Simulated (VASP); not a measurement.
The system is NaS5.

```
Na S
1.0
     5.99358    0.00000    0.00000
    -2.99679    5.19059    0.00000
     0.00000    0.00000    3.82338
Na S
1 5
Cartesian
  0.0000 0.0000 0.0000
  0.0000 3.4604 0.0000
  2.9968 1.7302 0.0000
  2.9968 0.0000 1.9117
  1.4984 2.5953 1.9117
  -1.4984 2.5953 1.9117
```

The cell was generated, and may not be a known phase.

* Program: VASP 6.6.1
* Task: relaxation of cell and atoms
* Functional: PBE
* Potentials or basis: VASP PAW PBE potentials, release 64 (Na_pv, S)
* Cutoff: 600 eV
* k mesh: 6 × 6 × 10
* Occupations: gaussian, width 0.1 eV
* Spin: no spin polarisation

At the start: pressure 0.5 GPa; volume 19.82 Å³/atom.

Problem. How do energy, volume and symmetry change on relaxing?

Solution. Over 9 steps the energy falls by 81.4 meV/atom and the volume is 20.64 Å³/atom (+4.1 %); space group P6/mmm (No. 191, to 0.1 Å) before and after.

Step by step:
| step | energy change (eV) | largest force (eV/Å) | pressure (GPa) | volume (Å³) |
| --- | --- | --- | --- | --- |
| 1 | 0.0000 | 0.0000 | 0.47 | 118.95 |
| 2 | -0.1408 | 0.0000 | 0.70 | 119.86 |
| 3 | -0.4294 | 0.0000 | 0.78 | 121.34 |
| 4 | 0.1700 | 0.0000 | 3.43 | 121.52 |
| 5 | -0.4810 | 0.0000 | 0.86 | 121.69 |
| 6 | -0.4823 | 0.0000 | 0.92 | 121.76 |
| 7 | -0.4853 | 0.0000 | -0.59 | 125.38 |
| 8 | -0.4881 | 0.0000 | 0.01 | 123.86 |
| 9 | -0.4882 | 0.0000 | 0.01 | 123.85 |

Final structure:
```
Na S
1.0
     6.50447    0.00000    0.00000
    -3.25223    5.63304    0.00000
     0.00000    0.00000    3.38015
Na S
1 5
Direct
  0.00000 0.00000 0.00000
  0.33333 0.66667 0.00000
  0.66667 0.33333 0.00000
  0.50000 0.00000 0.50000
  0.50000 0.50000 0.50000
  0.00000 0.50000 0.50000
```

Caveat: an odd number of electrons without spin polarisation forces a metal; a magnetic or distorted state may lie lower.

The PBE cell relaxation behind this (6 atoms in its input) took 7.1 min of wall time on one MPI rank of Intel Xeon Platinum 8488C (Sapphire Rapids). Launch command: `mpirun -np 1 vasp_std > vasp.out`. The host was shared with other jobs.
